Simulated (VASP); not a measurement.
Write the native input for VASP 6.6.1 that does the following.

* Task: single point
* Functional: PBE
* Dispersion: D3(BJ)
* Potentials or basis: VASP PAW PBE potentials, release 64 (P)
* Cutoff: 520 eV
* k mesh: 9 × 9 × 1
* Occupations: gaussian, width 0.02 eV
* Spin: no spin polarisation
* Dipole correction: yes
* Further INCAR settings: ALGO = Normal; EDIFF = 1e-07; NBANDS = 12

The structure of P lies in POSCAR:

```
P
1.0
    3.1360000000      0.0000000000      0.0000000000
   -1.5680000000      2.7158556663      0.0000000000
    0.0000000000      0.0000000000     28.0000000000
P
2
Direct
    0.3333333333      0.6666666667      0.5333571429
    0.6666666667      0.3333333333      0.4666428571
```

The input as run:

INCAR

```
PREC = Accurate ; ENCUT = 520
EDIFF = 1E-7 ; ISMEAR = 0
SIGMA = 0.02 ; LREAL = F
LASPH = T ; NELM = 100
ALGO = Normal ; ISIF = 2
LWAVE = F ; LCHARG = F
LDIPOL = T ; IDIPOL = 3
DIPOL = 0.5 0.5 0.500 ; GGA = PE
IVDW = 12 ; NBANDS = 12
```

KPOINTS

```
Automatic mesh
0
Gamma
  9 9 1
```

Potentials or basis: VASP PAW PBE potentials, release 64 (P).

Launch:

```bash
$ cat potpaw_PBE.64/P/POTCAR > POTCAR
$ mpirun -np 1 vasp_std > vasp.out
```

Results of the run:

```yaml
Largest_force: 2.968 eV/Å
Band_gap_on_the_k_mesh: zero (bands 5 and 6 overlap by 2.62 eV)
Dispersion_energy_per_atom: -0.218 eV
```

Run time: 45 s on 1 thread of Intel(R) Xeon(R) Platinum 8375C CPU @ 2.90GHz (Ice Lake), on a shared host, peak memory 0.33 GiB.
